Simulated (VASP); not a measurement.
# FeRu (P-6m2) in VASP: further runs

Aim: see how the results for FeRu move with the level of theory and the settings. Levels: LDA, LDA+U. Tasks: single point.

Program: VASP 6.6.1. These are calculated values, not measurements. Logs are shortened: lines on timing, memory, paths and dates and some standing lists are left out, and cuts for length are marked.

### Step 1. The cell of the first run

It takes space group P-6m2 (No. 187, hexagonal). The conventional cell has a = 2.643 Å, b = 2.643 Å, c = 4.070 Å, α = 90.00°, β = 90.00°, γ = 120.00°. Within 3.4 Å of Fe (site symmetry -6m2) lie 6 Ru at 2.54 Å and 6 Fe at 2.64 Å. Ru (site symmetry -6m2) has 6 Fe at 2.54 Å and 6 Ru at 2.64 Å within 3.4 Å.

### Step 2. Single point, LDA

Contents of INCAR:

```
  ALGO = Normal
  EDIFF = 1E-7
  ENCUT = 520
  ISIF = 2
  ISMEAR = -1
  LASPH = True
  LCHARG = False
  LREAL = False
  LWAVE = False
  NBANDS = 18
  NELM = 80
  PREC = Accurate
  SIGMA = 0.05
```

Contents of KPOINTS:

```
k-points
0
Gamma
  12 12 7
```

Contents of POSCAR:

```
FeRu
1.0
    2.6428014205      0.0000000000      0.0000000000
   -1.3214007102      2.2887331673      0.0000000000
    0.0000000000      0.0000000000      4.0702270000
Fe Ru
1 1
Direct
    0.0000000000      0.0000000000      0.5000000000
    0.6666666667      0.3333333333      0.0000000000
```

Potentials or basis: VASP PAW LDA potentials, release 64 (Fe, Ru_pv).

The run is started by

```sh
$ cat potpaw_LDA.64/Fe/POTCAR potpaw_LDA.64/Ru_pv/POTCAR > POTCAR
$ mpirun -np 1 vasp_std > vasp.out
```

OUTCAR:

```text
EDIFF = 1E-7
   ENCUT = 520
   ISIF = 2
   ISMEAR = -1
   LASPH = True
   LREAL = False
   NELM = 80
   PREC = Accurate

 ion  position               nearest neighbor table
   1  0.000  0.000  0.500-   2 2.54   2 2.54   2 2.54   2 2.54   2 2.54   2 2.54
   2  0.667  0.333  0.000-   1 2.54   1 2.54   1 2.54   1 2.54   1 2.54   1 2.54

  LATTYP: Found a hexagonal cell.
 ALAT       =     2.6428014205
 C/A-ratio  =     1.5401183640

  Lattice vectors:

 A1 = (   2.6428014205,   0.0000000000,   0.0000000000)
 A2 = (  -1.3214007102,   2.2887331673,   0.0000000000)
 A3 = (   0.0000000000,   0.0000000000,   4.0702270000)

Analysis of symmetry for initial positions (statically):
=====================================================================
 Subroutine PRICEL returns:
 Original cell was already a primitive cell.

 Routine SETGRP: Setting up the symmetry group for a
 hexagonal supercell.

 Subroutine GETGRP returns: Found 12 space group operations
 (whereof 12 operations were pure point group operations)
 out of a pool of 24 trial point group operations.

The static configuration has the point symmetry D_3h.

Analysis of symmetry for dynamics (positions and initial velocities):
=====================================================================
 Subroutine PRICEL returns:
 Original cell was already a primitive cell.

 Routine SETGRP: Setting up the symmetry group for a
 hexagonal supercell.

 Subroutine GETGRP returns: Found 12 space group operations
 (whereof 12 operations were pure point group operations)
 out of a pool of 24 trial point group operations.

The dynamic configuration has the point symmetry D_3h.

 Subroutine INISYM returns: Found 12 space group operations
 (whereof 12 operations are pure point group operations),
 and found     1 'primitive' translations

----------------------------------------------------------------------------------------

                                     Primitive cell

  volume of cell :      24.6194

  direct lattice vectors                    reciprocal lattice vectors
     2.642801421  0.000000000  0.000000000     0.378386356  0.218461465  0.000000000
    -1.321400710  2.288733167  0.000000000     0.000000000  0.436922929  0.000000000
     0.000000000  0.000000000  4.070227000     0.000000000  0.000000000  0.245686543

  length of vectors
     2.642801421  2.642801420  4.070227000     0.436922929  0.436922929  0.245686543

  position of ions in fractional coordinates (direct lattice)
     0.000000000  0.000000000  0.500000000
     0.666666667  0.333333333  0.000000000

  ion indices of the primitive-cell ions
   primitive index   ion index
                 1           1
                 2           2

----------------------------------------------------------------------------------------

 KPOINTS: k-points

Automatic generation of k-mesh.
 Grid dimensions read from file:
 generate k-points for:   12   12    7

 Generating k-lattice:

  Cartesian coordinates                     Fractional coordinates (reciprocal lattice)
     0.031532196  0.018205122  0.000000000     0.083333333  0.000000000  0.000000000
     0.000000000  0.036410244  0.000000000     0.000000000  0.083333333  0.000000000
     0.000000000  0.000000000  0.035098078     0.000000000  0.000000000  0.142857143

  Length of vectors
     0.036410244  0.036410244  0.035098078

  Shift w.r.t. Gamma in fractional coordinates (k-lattice)
     0.000000000  0.000000000  0.000000000

 Subroutine IBZKPT returns following result:
 ===========================================

 Found     76 irreducible k-points:

 Following reciprocal coordinates:
            Coordinates               Weight
  0.000000  0.000000  0.000000      1.000000
  0.083333 -0.000000  0.000000      6.000000
  0.166667 -0.000000  0.000000      6.000000
  0.250000 -0.000000  0.000000      6.000000
  0.333333 -0.000000  0.000000      6.000000
  0.416667 -0.000000  0.000000      6.000000
[... 16 lines left out ...]
  0.250000 -0.000000  0.142857     12.000000
  0.333333 -0.000000  0.142857     12.000000
 [... further k-points ...]
   k-points           NKPTS =     76   k-points in BZ     NKDIM =     76   number of bands    NBANDS=     18
   number of dos      NEDOS =    301   number of ions     NIONS =      2
   total plane-waves  NPLWV =  12000
   dimension x,y,z NGX =    20 NGY =   20 NGZ =   30
   dimension x,y,z NGXF=    40 NGYF=   40 NGZF=   60
   ions per type =               1   1
   NGX,Y,Z   is equivalent  to a cutoff of  12.58, 12.58, 12.25 a.u.
   NGXF,Y,Z  is equivalent  to a cutoff of  25.16, 25.16, 24.51 a.u.
 SYSTEM =  unknown system
   PREC   = accura    normal or accurate (medium, high low for compatibility)
   ISTART =      0    job   : 0-new  1-cont  2-samecut
   ICHARG =      2    charge: 1-file 2-atom 10-const
   ISPIN  =      1    spin polarized calculation?
   LNONCOLLINEAR =      F non collinear calculations
   LSORBIT =      F    spin-orbit coupling
   LASPH  =      T    aspherical Exc in radial PAW
   ENCUT  =  520.0 eV  38.22 Ry    6.18 a.u.   4.91  4.91  7.57*2*pi/ulx,y,z
   NELM   =     80;   NELMIN=  2; NELMDL= -5     # of ELM steps
   EDIFF  = 0.1E-06   stopping-criterion for ELM
   LREAL  =      F    real-space projection
   EDIFFG = 0.1E-05   stopping-criterion for IOM
   NSW    =      0    number of steps for IOM
   IBRION =     -1    ionic relax: 0-MD 1-quasi-New 2-CG
   NFREE  =      0    steps in history (QN), initial steepest desc. (CG)
   ISIF   =      2    stress and relaxation
   ISYM   =      2    0-nonsym 1-usesym 2-fastsym
   POTIM  = 0.5000    time-step for ionic-motion
   TEBEG  =    0.0;   TEEND  =   0.0 temperature during run
   PSTRESS=    0.0 pullay stress
   NELECT =      22.0000    total number of electrons
   NUPDOWN=      -1.0000    fix difference up-down
   EMIN   =  10.00;   EMAX   =-10.00  energy-range for DOS
   EFERMI =   0.00;   METHOD = LEGACY
   ISMEAR =    -1;   SIGMA  =   0.05  broadening in eV -4-tet -1-fermi 0-gaus
   EFERMI_NEDOS =   21; number of points for ismear=-14 and -15
   IALGO  =     38    algorithm
   IMIX   =      4    mixing-type and parameters
     AMIX     =   0.40;   BMIX     =  1.00
     AMIX_MAG =   1.60;   BMIX_MAG =  1.00
  volume/ion in A,a.u.               =      12.31        83.07
  Fermi-wavevector in a.u.,A,eV,Ry     =   1.576847  2.979809 33.830167  2.486447
  Thomas-Fermi vector in A             =   2.677619
   LORBIT       =      0    0 simple, 1 ext, 2 COOP (PROOUT), +10 PAW based schemes
   GGA     = CA    functional components
   LHFCALC =     F    Hartree Fock is set to
   AEXX    =    0.0000 exact exchange contribution
   IVDW    =     0    specifies the selected vdW correction
   LEPSILON=     F    determine dielectric tensor
   LRPA    =     F    only Hartree local field effects (RPA)
 non-spin polarized calculation
  energy-cutoff  :      520.00
  volume of cell :       24.62
 maximum number of plane-waves:       687
 NGX is ok and might be reduce to    20
   NGX =  9   NGY =  9   NGZ = 15

 number of electron      21.9999995 magnetization

 Free energy of the ion-electron system (eV)
  ---------------------------------------------------
  ext. energy  EPLUGINS =         0.00000000
  ---------------------------------------------------
  free energy    TOTEN  =       -19.82629616 eV

  energy without entropy =      -19.80779433  energy(sigma->0) =      -19.81704524

 E-fermi :   9.6369     XC(G=0): -14.0244

 val. band max:        9.6334986751   @ k =   0.1667   0.0833   0.2857
 cond. band min:       9.6420159364   @ k =   0.3333   0.0833   0.2857
 fundamental gap:      0.0085172613
 Fermi energy:         9.6369288633

 k-point     1 :       0.0000    0.0000    0.0000
  band No.  band energies     occupation
      1     -33.2196      2.00000
      2     -32.7180      2.00000
      3     -32.7180      2.00000
      4       1.4445      2.00000
      5       3.9765      2.00000
      6       7.2393      2.00000
[... 10 lines left out ...]
     17      19.5921      0.00000
     18      25.7365      0.00000

 k-point     2 :       0.0833   -0.0000    0.0000
  band No.  band energies     occupation
      1     -33.2108      2.00000
      2     -32.7836      2.00000
      3     -32.7331      2.00000
      4       1.6918      2.00000
      5       4.1618      2.00000
      6       6.9651      2.00000
[... 10 lines left out ...]
     17      19.5915      0.00000
     18      26.1101      0.00000

 k-point     3 :       0.1667   -0.0000    0.0000
  band No.  band energies     occupation
      1     -33.1867      2.00000
      2     -32.9609      2.00000
      3     -32.7742      2.00000
      4       2.3777      2.00000
      5       4.6014      2.00000
      6       6.5044      2.00000
[... 10 lines left out ...]
     17      19.5903      0.00000
     18      25.4927      0.00000

 k-point     4 :       0.2500   -0.0000    0.0000
  band No.  band energies     occupation
      1     -33.1980      2.00000
      2     -33.1536      2.00000
      3     -32.8300      2.00000
      4       3.3086      2.00000
      5       4.8067      2.00000
      6       6.2852      2.00000
[... 10 lines left out ...]
     17      19.5882      0.00000
     18      22.6707      0.00000

 k-point     5 :       0.3333   -0.0000    0.0000
  band No.  band energies     occupation
      1     -33.4298      2.00000
      2     -33.1203      2.00000
      3     -32.8852      2.00000
      4       3.9180      2.00000
      5       4.8517      2.00000
      6       5.4447      2.00000
[... 10 lines left out ...]
     17      19.5823      0.00000
     18      20.4016      0.00000

 k-point     6 :       0.4167   -0.0000    0.0000
  band No.  band energies     occupation
      1     -33.5962      2.00000
      2     -33.0958      2.00000
      3     -32.9254      2.00000
      4       3.8018      2.00000
      5       4.9196      2.00000
      6       5.2658      2.00000
[... 307 lines left out ...]
 k-point    21 :       0.0833   -0.0000    0.1429
  band No.  band energies     occupation
      1     -33.2136      2.00000
      2     -32.7836      2.00000
      3     -32.7331      2.00000
      4       1.9162      2.00000
      5       4.2138      2.00000
      6       6.9210      2.00000
[... 10 lines left out ...]
     17      20.3786      0.00000
     18      26.0156      0.00000

 k-point    22 :       0.1667   -0.0000    0.1429
  band No.  band energies     occupation
      1     -33.1890      2.00000
      2     -32.9607      2.00000
      3     -32.7743      2.00000
      4       2.5810      2.00000
      5       4.6694      2.00000
      6       6.5039      2.00000
[... 10 lines left out ...]
     17      20.5256      0.00000
     18      25.5691      0.00000

 k-point    23 :       0.2500   -0.0000    0.1429
  band No.  band energies     occupation
      1     -33.1977      2.00000
      2     -33.1551      2.00000
      3     -32.8301      2.00000
      4       3.4424      2.00000
      5       4.8847      2.00000
      6       6.1832      2.00000
[... 10 lines left out ...]
     17      20.7278      0.00000
     18      22.9377      0.00000

 k-point    24 :       0.3333   -0.0000    0.1429
  band No.  band energies     occupation
      1     -33.4292      2.00000
      2     -33.1211      2.00000
      3     -32.8854      2.00000
      4       3.9304      2.00000
      5       4.8111      2.00000
      6       5.6047      2.00000
[... 10 lines left out ...]
     17      19.8942      0.00000
     18      21.5714      0.00000

 [... further k-points ...]
[... 5 lines left out ...]
  --------------------------------------------------------------------------------------
  -------------------------------------------------------------------------------------
  Total       -3.0651211     -3.0651211     -2.9993366     -0.0000000      0.0000000      0.0000000
  in kB     -199.4710594   -199.4710594   -195.1899565     -0.0000000      0.0000000      0.0000000
  external PRESSURE =    -198.0440251 kB  Pullay stress =       0.0000000 kB

 VOLUME and BASIS-vectors are now :
 -----------------------------------------------------------------------------
  energy-cutoff  :      520.00
  volume of cell :       24.62
      direct lattice vectors                 reciprocal lattice vectors
     2.642801421  0.000000000  0.000000000     0.378386356  0.218461465  0.000000000
    -1.321400710  2.288733167  0.000000000     0.000000000  0.436922929  0.000000000
     0.000000000  0.000000000  4.070227000     0.000000000  0.000000000  0.245686543

 POSITION                                       TOTAL-FORCE (eV/Angst)
 -----------------------------------------------------------------------------------
      0.00000      0.00000      2.03511         0.000000      0.000000      0.000000
      1.32140      0.76291      0.00000        -0.000000      0.000000      0.000000
 -----------------------------------------------------------------------------------
    total drift:                               -0.000000      0.000000      0.000000

  FREE ENERGIE OF THE ION-ELECTRON SYSTEM (eV)
  ---------------------------------------------------
  free  energy   TOTEN  =       -19.8262961597 eV

  energy  without entropy=      -19.8077943297  energy(sigma->0) =      -19.81704524
```

It took 42 s on 1 thread of Intel Xeon 8259CL, shared host; peak memory 0.15 GiB.

Results:

| Property | Result |
| --- | --- |
| Free energy | -19.8263 eV |
| Pressure | -19.8 GPa |
| Band gap on the k mesh | zero (bands 11 and 12 overlap by 1.88 eV) |

Stress tensor (GPa, compression positive):
```
-19.95   0.00   0.00
  0.00 -19.95   0.00
  0.00   0.00 -19.52
```

Caveat: the cell stands under tension; the run has no spin polarisation.

[end of part 1 of 2]
